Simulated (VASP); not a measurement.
# Ta (Im-3m) in VASP: settings compared, part 2 of 2

VASP 6.6.1.

### 5 Single point, PBE+D4

This run uses another cell than the first one, of 18.08 Å³/atom.

INCAR

```
PREC     = Accurate       # precision mode
ENCUT    = 500            # plane-wave cutoff, eV
EDIFF    = 1E-6           # SCF threshold, eV
ISMEAR   = -1             # smearing method
SIGMA    = 0.15           # smearing width, eV
LREAL    = False          # projectors in reciprocal space
LASPH    = True           # aspherical terms in the spheres
NELM     = 120            # most SCF steps
ALGO     = Normal         # electronic algorithm
ISIF     = 2              # what is computed and relaxed
LWAVE    = False          # write WAVECAR
LCHARG   = False          # write CHGCAR
GGA      = PE             # functional
IVDW     = 13             # dispersion correction
NBANDS   = 12             # bands
GGA_COMPAT= False
```

KPOINTS

```
Automatic mesh
0
Gamma
  13 13 13
```

POSCAR

```
Ta
1.0
   -1.6534199268      1.6534199268      1.6534199268
    1.6534199268     -1.6534199268      1.6534199268
    1.6534199268      1.6534199268     -1.6534199268
Ta
1
Direct
    0.0000000000      0.0000000000      0.0000000000
```

Potentials or basis: VASP PAW PBE potentials, release 64 (Ta_pv).

Run with:

```sh
$ cat potpaw_PBE.64/Ta_pv/POTCAR > POTCAR
$ mpirun -np 1 vasp_std > vasp.out
```

OUTCAR:

```text
PREC = Accurate
   ENCUT = 500
   EDIFF = 1E-6
   ISMEAR = -1
   LREAL = False
   LASPH = True
   NELM = 120
   ISIF = 2
   GGA = PE
   IVDW = 13

 ion  position               nearest neighbor table
   1  0.000  0.000  0.000-

  LATTYP: Found a body centered cubic cell.
 ALAT       =     3.3068398536

  Lattice vectors:

 A1 = (  -1.6534199268,   1.6534199268,   1.6534199268)
 A2 = (   1.6534199268,  -1.6534199268,   1.6534199268)
 A3 = (   1.6534199268,   1.6534199268,  -1.6534199268)

Analysis of symmetry for initial positions (statically):
=====================================================================
 Subroutine PRICEL returns:
 Original cell was already a primitive cell.

 Routine SETGRP: Setting up the symmetry group for a
 body centered cubic supercell.

 Subroutine GETGRP returns: Found 48 space group operations
 (whereof 48 operations were pure point group operations)
 out of a pool of 48 trial point group operations.

The static configuration has the point symmetry O_h .

Analysis of symmetry for dynamics (positions and initial velocities):
=====================================================================
 Subroutine PRICEL returns:
 Original cell was already a primitive cell.

 Routine SETGRP: Setting up the symmetry group for a
 body centered cubic supercell.

 Subroutine GETGRP returns: Found 48 space group operations
 (whereof 48 operations were pure point group operations)
 out of a pool of 48 trial point group operations.

The dynamic configuration has the point symmetry O_h .

 Subroutine INISYM returns: Found 48 space group operations
 (whereof 48 operations are pure point group operations),
 and found     1 'primitive' translations

[... 113 lines left out ...]
  volume/ion in A,a.u.               =      18.08       122.01
  Fermi-wavevector in a.u.,A,eV,Ry     =   1.387190  2.621409 26.181631  1.924296
  Thomas-Fermi vector in A             =   2.511434
   LORBIT       =      0    0 simple, 1 ext, 2 COOP (PROOUT), +10 PAW based schemes
   GGA     = PE    functional components
   LHFCALC =     F    Hartree Fock is set to
   AEXX    =    0.0000 exact exchange contribution
   IVDW    =    13    specifies the selected vdW correction
   LEPSILON=     F    determine dielectric tensor
   LRPA    =     F    only Hartree local field effects (RPA)
 non-spin polarized calculation
  energy-cutoff  :      500.00
  volume of cell :       18.08
 maximum number of plane-waves:       472
 NGX is ok and might be reduce to    24

 number of electron      11.0000002 magnetization

 Free energy of the ion-electron system (eV)
  ---------------------------------------------------
  ext. energy  EPLUGINS =         0.00000000
  ---------------------------------------------------
  free energy    TOTEN  =       -11.86035346 eV

  energy without entropy =      -11.76573297  energy(sigma->0) =      -11.81304322

 E-fermi :   5.4815     XC(G=0): -12.5983

 val. band max:        5.4811496121   @ k =  -0.2308   0.2308   0.1538
 cond. band min:       5.4936990856   @ k =  -0.3077   0.3077   0.1538
 fundamental gap:      0.0125494735
 Fermi energy:         5.4814616895

 k-point     1 :       0.0000    0.0000    0.0000
  band No.  band energies     occupation
      1     -27.6276      2.00000
      2     -27.6276      2.00000
      3     -27.6276      2.00000
      4      -2.4464      2.00000
      5       6.1920      0.01738
      6       6.1920      0.01738
      7       6.1920      0.01738
      8       9.4516      0.00000
      9       9.4516      0.00000
     10      20.1449      0.00000
     11      20.4478      0.00000
     12      20.4478      0.00000
[... 331 lines left out ...]
 k-point    24 :       0.2308    0.0769    0.0769
  band No.  band energies     occupation
      1     -28.4597      2.00000
      2     -27.8822      2.00000
      3     -27.6915      2.00000
      4       1.0212      2.00000
      5       4.3681      1.99881
      6       4.7869      1.98068
      7       9.2582      0.00000
      8       9.8748      0.00000
      9      11.0014      0.00000
     10      20.0748      0.00000
     11      20.1478      0.00000
     12      20.3658      0.00000

 [... further k-points ...]

------------------------ aborting loop because EDIFF is reached ----------------------------------------

  DFT-D4 for vdW energy calculation

  Edisp (eV):   -0.31813

  FORCE on cell =-STRESS in cart. coord.  units (eV):
  Direction    XX          YY          ZZ          XY          YZ          ZX
  --------------------------------------------------------------------------------------
  -------------------------------------------------------------------------------------
  Total       0.01099     0.01099     0.01099     0.00000     0.00000    -0.00000
  in kB       0.97376     0.97376     0.97376     0.00000     0.00000    -0.00000
  external pressure =        0.97 kB  Pullay stress =        0.00 kB

 VOLUME and BASIS-vectors are now :
 -----------------------------------------------------------------------------
  energy-cutoff  :      500.00
  volume of cell :       18.08
      direct lattice vectors                 reciprocal lattice vectors
    -1.653419927  1.653419927  1.653419927     0.000000000  0.302403516  0.302403516
     1.653419927 -1.653419927  1.653419927     0.302403516  0.000000000  0.302403516
     1.653419927  1.653419927 -1.653419927     0.302403516  0.302403516  0.000000000

 POSITION                                       TOTAL-FORCE (eV/Angst)
 -----------------------------------------------------------------------------------
      0.00000      0.00000      0.00000         0.000000     -0.000000      0.000000
 -----------------------------------------------------------------------------------
    total drift:                                0.000000      0.000000     -0.000000

  FREE ENERGIE OF THE ION-ELECTRON SYSTEM (eV)
  ---------------------------------------------------
  free  energy   TOTEN  =       -12.1784859935 eV

  energy  without entropy=      -12.0838654975  energy(sigma->0) =      -12.13117575
```

OSZICAR:

```text
N       E                     dE             d eps       ncg     rms          rms(c)
DAV:   1     0.617281245018E+02    0.61728E+02   -0.59313E+03  2032   0.843E+02
DAV:   2    -0.112755205884E+02   -0.73004E+02   -0.71061E+02  2264   0.245E+02
DAV:   3    -0.123185291160E+02   -0.10430E+01   -0.10373E+01  2392   0.277E+01
DAV:   4    -0.123212863112E+02   -0.27572E-02   -0.27569E-02  2252   0.160E+00
DAV:   5    -0.123212956065E+02   -0.92952E-05   -0.92949E-05  2408   0.885E-02    0.134E+01
DAV:   6    -0.119678218283E+02    0.35347E+00   -0.28576E-01  2356   0.577E+00    0.652E+00
DAV:   7    -0.118612001803E+02    0.10662E+00   -0.25867E-01  2340   0.509E+00    0.381E-01
DAV:   8    -0.118603783671E+02    0.82181E-03   -0.78058E-03  2196   0.723E-01    0.131E-01
DAV:   9    -0.118603604892E+02    0.17878E-04   -0.11597E-04  2340   0.116E-01    0.270E-02
DAV:  10    -0.118603534211E+02    0.70681E-05   -0.34368E-06  2244   0.205E-02    0.271E-03
DAV:  11    -0.118603534650E+02   -0.43892E-07   -0.16587E-07  1232   0.456E-03
   1 F= -.12178486E+02 E0= -.12131176E+02  d E =-.946205E-01
```

It took 11 s on 1 thread of Intel Xeon 8481C, shared host; peak memory 0.15 GiB.

What came out:

* Free energy: -12.1785 eV
* Pressure: 0.1 GPa
* Band gap on the k mesh: zero (an odd number of electrons rules out a gap without spin polarisation)
* Dispersion energy per atom: -0.318 eV

Caveat: spin-orbit coupling is left out, which moves the levels of the heavy elements.

### 6 Overview

| task | level | cell | gap on the mesh (eV) | pressure (GPa) | relaxed volume (Å³/atom) |
| --- | --- | --- | --- | --- | --- |
| relaxation of cell and atoms | PBE+D4 | relaxed from a = 2.860 Å, angles 109.5°, 1 atom | none | 0.0 | 18.09 |
| relaxation of cell and atoms | RPBE | relaxed from a = 2.860 Å, angles 109.5°, 1 atom | none | 0.0 | 18.66 |
| single point | revPBE+D3(BJ) | a = 2.838 Å, angles 109.5°, 1 atom | none | 0.1 | - |
| single point | PBE+D4 | a = 2.864 Å, angles 109.5°, 1 atom | none | 0.1 | - |

Alike in all rows: potentials or basis VASP PAW PBE potentials, release 64 (Ta_pv); no spin polarisation; k mesh 13 × 13 × 13; cutoff (eV) 500; smearing fermi-dirac 0.15 eV.

Caveats: spin-orbit coupling is left out, which moves the levels of the heavy elements; the PAW data sets were made with another functional, which shifts forces and pressure a little (at least some runs); the dispersion term is far too large for a dense solid, which distorts pressure and volume (at least some runs).

Absolute energies hang on the potentials; compare differences alone.
